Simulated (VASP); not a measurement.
Here is a VASP 6.6.1 calculation.

INCAR

```
SYSTEM = SnPb2O3
PREC     = Accurate       ! precision mode
ENCUT    = 520            ! plane-wave cutoff, eV
EDIFF    = 1E-7           ! SCF threshold, eV
ISMEAR   = 0              ! smearing method
SIGMA    = 0.1            ! smearing width, eV
LREAL    = .FALSE.        ! projectors in reciprocal space
LASPH    = .TRUE.         ! aspherical terms in the spheres
NELM     = 80             ! most SCF steps
ALGO     = Normal         ! electronic algorithm
ISIF     = 2              ! what is computed and relaxed
LWAVE    = .FALSE.        ! write WAVECAR
LCHARG   = .FALSE.        ! write CHGCAR
GGA      = PE             ! functional
NBANDS   = 72             ! bands
```

The input KPOINTS:

```
regular mesh
0
G
  4 4 1
  0 0 0
```

Contents of POSCAR:

```
SnPb2O3
1.0
    3.9811064647      0.0000000000      0.0000000000
    0.0000000000      3.9811064647      0.0000000000
    0.0000000000      0.0000000000     15.8431426354
Sn Pb O
2 4 6
Direct
    0.5000000000      0.5000000000      0.0752191382
    0.5000000000      0.5000000000      0.4024917745
    0.5000000000      0.5000000000      0.7395404041
    0.0000000000      0.0000000000      0.2551150723
    0.0000000000      0.0000000000      0.5857938453
    0.0000000000      0.0000000000      0.9278005975
    0.5000000000      0.0000000000      0.0073689166
    0.5000000000      0.0000000000      0.3347179392
    0.5000000000      0.0000000000      0.6649327282
    0.0000000000      0.5000000000      0.0073689166
    0.0000000000      0.5000000000      0.3347179392
    0.0000000000      0.5000000000      0.6649327282
```

Potentials or basis: VASP PAW PBE potentials, release 64 (Sn_d, Pb_d, O).

The run is started by

```console
$ cat potpaw_PBE.64/Sn_d/POTCAR potpaw_PBE.64/Pb_d/POTCAR potpaw_PBE.64/O/POTCAR > POTCAR
$ mpirun -np 1 vasp_std > vasp.out
```

(1) Estimate the band gap on the k mesh.

(2) Predict the largest force.

(3) Predict the pressure.

## Answers

(1) 1.18 eV (least direct gap 1.61 eV).

(2) 0.053 eV/Å.

(3) 0.3 GPa.

Caveat: spin-orbit coupling is left out, which moves the levels of the heavy elements.

Run time: the PBE single point behind this (12 atoms in its input) needed 2.8 min of wall time on one MPI rank of Intel Xeon Platinum 8488C (Sapphire Rapids). The host was shared with other jobs, which can slow a run.
